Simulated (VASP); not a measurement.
Runs of VASP 6.6.1 on Mn. The structure is that of space group P6/mmm (No. 191), or close to it. The cells are those of the table. This isn't the form of Mn at room conditions, which is a 58-atom cubic cell.

```csv
cell,k mesh,gap on the mesh (eV),pressure (GPa)
"a = 3.947, b = 3.947, c = 2.489 Å, angles 90.0, 90.0, 120.0°, 3 atoms",10 × 10 × 14,none,(b)
"a = 3.839, b = 3.839, c = 2.421 Å, angles 90.0, 90.0, 120.0°, 3 atoms",10 × 10 × 14,none,24.9
"a = 3.999, b = 3.999, c = 2.522 Å, angles 90.0, 90.0, 120.0°, 3 atoms",10 × 10 × 14,none,(a)
"a = 3.947, b = 3.947, c = 2.489 Å, angles 90.0, 90.0, 120.0°, 3 atoms",9 × 9 × 13,none,0.2
"a = 4.050, b = 4.050, c = 2.554 Å, angles 90.0, 90.0, 120.0°, 3 atoms",10 × 10 × 14,none,-15.6
```

Alike in all rows: task single point; level BLYP; potentials or basis VASP PAW PBE potentials, release 64 (Mn_pv); no spin polarisation; cutoff (eV) 520; smearing fermi-dirac 0.1 eV.

Question: Fill in the values left out.

Answer: (a) -8.6; (b) 0.1.

Caveats: the PAW data sets were made with another functional, which shifts forces and pressure a little; the run has no spin polarisation; the cell stands under tension (at least some runs); the cell stands under pressure (at least some runs).

A gap of «none» marks levels without a gap at the run's occupations.

Time and hardware: 5 timed runs behind this (BLYP single point; inputs of 3 atoms) took 42 to 60 s of wall time each (median 58 s), on one MPI rank of Intel Xeon 6975P-C (Granite Rapids). Launch command: `mpirun -np 1 vasp_std > vasp.out`. The hosts were shared with other jobs, which can slow a run.
